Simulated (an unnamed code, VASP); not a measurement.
**One calculation of TiCo2, two programs**

```
Ti Co
1.0
     0.00000    3.34369    3.34369
     3.34369    0.00000    3.34369
     3.34369    3.34369    0.00000
Ti Co
2 4
Direct
  0.50000 0.50000 0.50000
  0.75000 0.75000 0.75000
  0.12500 0.12500 0.12500
  0.62500 0.12500 0.12500
  0.12500 0.12500 0.62500
  0.12500 0.62500 0.12500
```

Alike in both runs: task single point; functional r2SCAN; k mesh 10 × 10 × 10; occupations gaussian, width 0.1 eV; collinear spin.

|  | VASP | unnamed code |
| --- | --- | --- |
| version | VASP 6.6.1 | unnamed code |
| potentials or method | VASP PAW PBE potentials, release 64 (Ti_sv, Co) | scalar-relativistic, plane waves, PAW |
| plane-wave cutoff (eV) | 660 | 500 |
| valence electrons in the cell | 60 | 92 |

```csv
,VASP,unnamed code,unnamed code less VASP
gap on the k mesh at the Fermi level (eV),none,none,-
pressure (GPa),0.0,0.0,+0.03
net moment per atom (μB),0.68,0.69,+0.011
size of the moment on the site where the two differ most (μB),1.48,1.54,+0.056
```

VASP's potentials were made for PBE, not for r2SCAN. Site moments also hang on the region over which each program counts them. A gap of «none» marks a metal or a gap that the smearing closes. With one functional, cell and mesh, what is left measures potentials, basis and numerics. VASP's potentials hold 60 valence electrons a cell and the unnamed code's 92, so a difference there can come from the potentials and not from the codes. The unnamed code's warnings: stability check not made.

Run times:

|  | VASP | unnamed code |
| --- | --- | --- |
| wall time | not given | 65 s |
| run on | 1 core | 1 thread |
| processor | virtual AMD Turin | Intel Xeon 6975P-C (Granite Rapids) |
| launch command | `mpirun -np 1 vasp_std > vasp.out` | `dft run input.yaml --threads 1 --pin off --max-ram 2560MiB --backend cpu --events-out ev --progress --plain --runs-dir out` |

Each time is that of a single run on a shared host, so it is rough. A run may also have computed things that aren't shown. The unnamed code was a development build.
